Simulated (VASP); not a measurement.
A run of VASP 6.6.1 is set up as follows.

File INCAR:

```
SYSTEM = CsCl
PREC = Accurate
ENCUT = 520
EDIFF = 1E-6
ISMEAR = 0
SIGMA = 0.05
LREAL = .False.
LASPH = .True.
NELM = 100
ALGO = Normal
ISIF = 2
LWAVE = .False.
LCHARG = .False.
GGA = PE
NBANDS = 15
```

File KPOINTS:

```
Automatic mesh
0
Gamma
  6 6 6
  0 0 0
```

POSCAR

```
CsCl
1.0
    4.0199250000      0.0000000000      0.0000000000
    0.0000000000      4.0199250000      0.0000000000
    0.0000000000      0.0000000000      4.2260750000
Cs Cl
1 1
Direct
    0.0000000000      0.0000000000      0.0000000000
    0.5000000000      0.5000000000      0.5000000000
```

Potentials or basis: VASP PAW PBE potentials, release 64 (Cs_sv, Cl).

Command:

```bash
$ cat potpaw_PBE.64/Cs_sv/POTCAR potpaw_PBE.64/Cl/POTCAR > POTCAR
$ mpirun -np 1 vasp_std > vasp.out
```

Predict the band gap on the k mesh.

5.17 eV, direct.

Estimate the pressure.

1.6 GPa.

Stress tensor (GPa, compression positive):
```
2.05 0.00 0.00
0.00 2.05 0.00
0.00 0.00 0.61
```

Caveat: the cell differs from its parent crystal (strain -0.025 along x and y, +0.025 along z); spin-orbit coupling is left out, which moves the levels of the heavy elements. A k mesh can miss the band edges.

Time and hardware: the PBE single point behind this (2 atoms in its input) took 12 s (wall time) on one MPI rank of Intel Xeon 6975P-C (Granite Rapids). The host was shared with other jobs.
